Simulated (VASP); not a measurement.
The system is NaI.

```
CELL_PARAMETERS angstrom
5.41644 0.00000 0.00000
-2.70822 4.69078 0.00000
0.00000 0.00000 6.46221
ATOMIC_POSITIONS crystal
Na 0.33333 0.66667 0.25000
Na 0.66667 0.33333 0.75000
I 0.66667 0.33333 0.25000
I 0.33333 0.66667 0.75000
```

Base run:

| Property | Result |
| --- | --- |
| Program | VASP 6.6.1 |
| Functional | r2SCAN |
| Potentials or basis | VASP PAW PBE potentials, release 64 (Na_pv, I) |
| Cutoff | 520 eV |
| k mesh | 6 × 6 × 4 |
| Occupations | gaussian, width 0.01 eV |
| Spin | no spin polarisation |

Its results: band gap on the k mesh 4.19 eV; pressure -0.1 GPa.

Question: The run is repeated on the same cell with these changes: functional from r2SCAN to PBE; occupations from gaussian, width 0.01 eV to fermi-dirac, width 0.02 eV. What comes out?

Answer: Band gap on the k mesh 3.56 eV; pressure 0.4 GPa.

Caveats: spin-orbit coupling is left out, which moves the levels of the heavy elements; the PAW data sets were made with another functional, which shifts forces and pressure a little (at least some runs).

A k mesh can miss the band edges.

Wall-clock times with 4 atoms in the input: PBE single point, 1.7 min; r2SCAN single point, 5.8 min. They ran on one MPI rank of Intel Xeon 8259CL. Launch command: `mpirun -np 1 vasp_std > vasp.out`. The times give a sense of scale, and aren't a controlled comparison. The hosts were shared with other jobs, which can slow a run.
